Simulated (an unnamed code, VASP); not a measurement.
Two plane-wave programs on Al12HO

INCAR

```
SYSTEM = Al12HO
PREC = Accurate ; ENCUT = 520
EDIFF = 1E-6 ; ISMEAR = 0
SIGMA = 0.1 ; LREAL = .False.
LASPH = .True. ; NELM = 200
ALGO = Normal ; ISIF = 2
LWAVE = .False. ; LCHARG = .False.
ISPIN = 2 ; MAGMOM = 0 0 0 0 0 0 0 0 0 0 0 0 1 0
LORBIT = 11 ; LDIPOL = .True.
IDIPOL = 3 ; DIPOL = 0.5 0.5 0.290
GGA = PE ; NBANDS = 38
GGA_COMPAT = .False. ; NELMDL = -8
```

Contents of KPOINTS:

```
regular mesh
0
Gamma
  5 5 1
  0 0 0
```

POSCAR

```
Al12HO
1.0
    5.7135165837      0.0000000000      0.0000000000
    0.0000000000      5.7135165837      0.0000000000
    0.0000000000      0.0000000000     22.1746954375
Al O H
12 1 1
Direct
    0.2500000000      0.2500000000      0.1803857921
    0.2500000000      0.7500000000      0.1803857921
    0.7500000000      0.2500000000      0.1803857921
    0.7500000000      0.7500000000      0.1803857921
    0.0000000000      0.0000000000      0.2744050924
    0.0000000000      0.5000000000      0.2744050924
    0.5000000000      0.0000000000      0.2744050924
    0.5000000000      0.5000000000      0.2744050924
    0.2500000000      0.2500000000      0.3686497278
    0.2500000000      0.7500000000      0.3686497278
    0.7500000000      0.2500000000      0.3686497278
    0.7500000000      0.7500000000      0.3686497278
    0.0000000000      0.0000000000      0.3618852606
   -0.0226497150      0.0845298873      0.4009399302
```

Input for the unnamed code:

```yaml
crystal:
  lattice:
    - [5.7135165837, 0.0, 0.0]
    - [0.0, 5.7135165837, 0.0]
    - [0.0, 0.0, 22.1746954375]
  atoms:
    - { symbol: Al, position: [0.25, 0.25, 0.1803857921] }
    - { symbol: Al, position: [0.25, 0.75, 0.1803857921] }
    - { symbol: Al, position: [0.75, 0.25, 0.1803857921] }
    - { symbol: Al, position: [0.75, 0.75, 0.1803857921] }
    - { symbol: Al, position: [0.0, 0.0, 0.2744050924] }
    - { symbol: Al, position: [0.0, 0.5, 0.2744050924] }
    - { symbol: Al, position: [0.5, 0.0, 0.2744050924] }
    - { symbol: Al, position: [0.5, 0.5, 0.2744050924] }
    - { symbol: Al, position: [0.25, 0.25, 0.3686497278] }
    - { symbol: Al, position: [0.25, 0.75, 0.3686497278] }
    - { symbol: Al, position: [0.75, 0.25, 0.3686497278] }
    - { symbol: Al, position: [0.75, 0.75, 0.3686497278] }
    - { symbol: O, position: [0.0, 0.0, 0.3618852606], spin: 1.0 }
    - { symbol: H, position: [-0.022649715, 0.0845298873, 0.4009399302] }
basis:
  ecutwfc: 420
kpoints:
  mp_grid: { grid: [5, 5, 1] }
hamiltonian:
  xc: pbe
  pseudopotentials: { kind: paw, paw: { folder: soft_1 } }
scf:
  occupations: { method: gaussian, width: 0.1 }
output:
  forces: true
  eigenvalues: true
  populations: true
magnetization:
  spin_polarized: true
efield:
  axis: 3
  dipole_correction: true
  ramp_width: 0.04
```

Alike in both runs: task single point; functional PBE; k mesh 5 × 5 × 1; occupations gaussian, width 0.1 eV; collinear spin.

|  | VASP | unnamed code |
| --- | --- | --- |
| version | VASP 6.6.1 | unnamed code |
| potentials or method | VASP PAW PBE potentials, release 64 (Al, O, H) | scalar-relativistic, plane waves, PAW |
| plane-wave cutoff (eV) | 520 | 420 |
| valence electrons in the cell | 43 | 43 |

```tsv
	VASP	unnamed code	unnamed code less VASP
gap on the k mesh at the Fermi level (eV)	none	none	-
rms of the force components (eV/Å)	1.106	1.096	-0.0105
net moment per atom (μB)	0.00	0.00	0.000
```

Atom by atom the forces differ by 0.027 eV/Å (rms over components). A gap of «none» marks a metal or a gap that the smearing closes. With one functional, cell and mesh, what is left measures potentials, basis and numerics. The unnamed code's warnings: seeded moment not kept.

Cost of the runs:

|  | unnamed code | VASP |
| --- | --- | --- |
| wall time | 106 s | not given |
| run on | 1 thread | 1 core |
| processor | Arm Neoverse V2 | virtual AMD Turin |
| launch command | `dft run input.yaml --threads 1 --pin off --max-ram 3072MiB --backend cpu --events-out ev --progress --plain --runs-dir out` | `mpirun -np 1 vasp_std > vasp.out` |

Each time is that of a single run on a host shared with other jobs, which can slow it. A time includes anything else that the run computed. The unnamed code was a development build. These times show the scale of the cost.
